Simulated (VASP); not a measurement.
Set up this calculation in VASP 6.6.1, as the native input.

| Property | Result |
| --- | --- |
| Task | single point |
| Functional | PBE |
| Potentials or basis | VASP PAW PBE potentials, release 64 (Ca_sv, F) |
| Cutoff | 520 eV |
| k mesh | 8 × 8 × 8 |
| Occupations | gaussian, width 0.02 eV |
| Spin | no spin polarisation |
| Dipole correction | no |
| Further INCAR settings | ALGO = Normal; EDIFF = 1e-06; NBANDS = 19 |

The structure of CaF2 lies in POSCAR:

```
CaF2
1.0
    0.0000000000      2.7312500000      2.7312500000
    2.7312500000      0.0000000000      2.7312500000
    2.7312500000      2.7312500000      0.0000000000
Ca F
1 2
Direct
    0.0342645309      0.0106270023      0.0685382151
    0.2500000000      0.2500000000      0.2500000000
    0.7500000000      0.7500000000      0.7500000000
```

This cell differs from its parent crystal: one atom moved.

The input as run:

INCAR

```
SYSTEM = CaF2
  ALGO = Normal
  EDIFF = 1E-6
  ENCUT = 520
  GGA = PE
  ISIF = 2
  ISMEAR = 0
  LASPH = .True.
  LCHARG = .False.
  LREAL = .False.
  LWAVE = .False.
  NBANDS = 19
  NELM = 60
  PREC = Accurate
  SIGMA = 0.02
```

KPOINTS

```
k-points
0
Gamma
  8 8 8
  0 0 0
```

Potentials or basis: VASP PAW PBE potentials, release 64 (Ca_sv, F).

Command:

```console
$ cat potpaw_PBE.64/Ca_sv/POTCAR potpaw_PBE.64/F/POTCAR > POTCAR
$ mpirun -np 1 vasp_std > vasp.out
```

It gave:

The pressure is 8.9 GPa. The largest force is 2.613 eV/Å. The band gap on the k mesh is 7.15 eV (least direct gap 7.50 eV).

Caveat: the cell differs from its parent crystal (one atom moved); the cell stands under pressure; forces of over 1 eV/Å act on the atoms, so gaps and moduli don't describe the material at rest.

Run time: 100 s on 1 thread of AMD EPYC 9R45 96-Core Processor (Zen 5), with other jobs on the host, peak memory 0.28 GiB.
